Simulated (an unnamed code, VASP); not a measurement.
# One calculation of Nb, two programs

File POSCAR:

```
Nb
1.0
    0.0000000000      2.1467250000      2.0515500000
    2.1467250000      0.0000000000      2.0515500000
    2.1467250000      2.1467250000      0.0000000000
Nb
1
Direct
    0.0000000000      0.0000000000      0.0000000000
```

INCAR.step1

```
PREC = Accurate
ENCUT = 520
ISMEAR = 0
SIGMA = 0.15
LREAL = False
LASPH = True
NELM = 80
NBANDS = 12
GGA = PE
ALGO = Normal
EDIFF = 1E-4
LWAVE = True
LCHARG = False
```

The input INCAR.step2:

```
PREC = Accurate
ENCUT = 520
EDIFF = 1E-7
ISMEAR = 0
SIGMA = 0.15
LREAL = False
LASPH = True
NELM = 80
ALGO = Normal
ISIF = 2
LWAVE = False
LCHARG = False
METAGGA = R2SCAN
LMIXTAU = True
NBANDS = 12
ISTART = 1
```

The input KPOINTS:

```
Automatic mesh
0
Gamma
  20 20 20
```

Input for the unnamed code:

```yaml
crystal:
  lattice:
    - [0.0, 2.146725, 2.05155]
    - [2.146725, 0.0, 2.05155]
    - [2.146725, 2.146725, 0.0]
  atoms:
    - { symbol: Nb, position: [0.0, 0.0, 0.0] }
basis:
  ecutwfc: 500
kpoints:
  mp_grid: { grid: [20, 20, 20] }
hamiltonian:
  xc: r2scan
scf:
  occupations: { method: gaussian, width: 0.15 }
output:
  forces: true
  stress: true
  eigenvalues: true
```

Change from the starting cell: strain +0.015 along x and y, -0.030 along z, atoms carried along.

Alike in both runs: task single point; functional r2SCAN; k mesh 20 × 20 × 20; occupations gaussian, width 0.15 eV; no spin polarisation.

|  | VASP | unnamed code |
| --- | --- | --- |
| version | VASP 6.6.1 | unnamed code |
| potentials or method | VASP PAW PBE potentials, release 64 (Nb_sv) | scalar-relativistic, plane waves, PAW |
| plane-wave cutoff (eV) | 520 | 500 |
| valence electrons in the cell | 13 | 13 |

|  | VASP | unnamed code | unnamed code less VASP |
| --- | --- | --- | --- |
| gap on the k mesh at the Fermi level (eV) | none | none | - |
| pressure (GPa) | -2.6 | -2.4 | +0.20 |
| traceless stress, the component that is largest in VASP (GPa) | -7.54 | -7.58 | -0.037 |

VASP's potentials were made for PBE, not for r2SCAN. A gap of «none» marks a metal or a gap that the smearing closes.

How long it took:

|  | unnamed code | VASP |
| --- | --- | --- |
| wall time | 11 s | not given |
| run on | 1 thread | 1 core |
| processor | Arm Neoverse V2 | Intel Xeon 6975P-C (Granite Rapids) |
| launch command | `dft run input.yaml --threads 1 --pin off --max-ram 2560MiB --backend cpu --events-out ev --progress --plain --runs-dir out` | `mpirun -np 1 vasp_std > vasp.out` |

Each time is that of a single run on a shared host, so it is rough. A time includes anything else that the run computed. The unnamed code was a development build. These times show the scale of the cost.
